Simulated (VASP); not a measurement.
A run of VASP 6.6.1:

The input INCAR:

```
PREC = Accurate
ENCUT = 400
EDIFF = 1E-6
ISMEAR = 0
SIGMA = 0.04
LREAL = F
LASPH = T
NELM = 120
ALGO = Normal
ISIF = 2
LWAVE = F
LCHARG = T
LDIPOL = T
IDIPOL = 3
DIPOL = 0.5 0.5 0.380
GGA = PS
IVDW = 12
LELF = T
LVHAR = T
LVACPOTAV = T
NBANDS = 20
GGA_COMPAT = F
NELMDL = -8
```

The input KPOINTS:

```
Automatic mesh
0
Gamma
  12 12 1
```

File POSCAR:

```
MoS2
1.0
    3.1812230228      0.0000000000      0.0000000000
   -1.5906115114      2.7550199529      0.0000000000
    0.0000000000      0.0000000000     24.5200000000
S Mo
2 1
Direct
    0.6666666667      0.3333333333      0.3172104595
    0.6666666667      0.3333333333      0.4427363921
    0.3333333333      0.6666666667      0.3801106022
```

Potentials or basis: VASP PAW PBE potentials, release 64 (S, Mo_sv).

Command:

```bash
$ cat potpaw_PBE.64/S/POTCAR potpaw_PBE.64/Mo_sv/POTCAR > POTCAR
$ mpirun -np 1 vasp_std > vasp.out
```

Hardware: 1 thread of Intel(R) Xeon(R) Platinum 8488C (Sapphire Rapids), with other jobs on the host.

Problem. How long does it take, and how much memory?

Solution. Run time: 100 s on 1 thread of Intel(R) Xeon(R) Platinum 8488C (Sapphire Rapids), on a shared host, peak memory 0.28 GiB. Counts: scf iterations 26, k points 19.
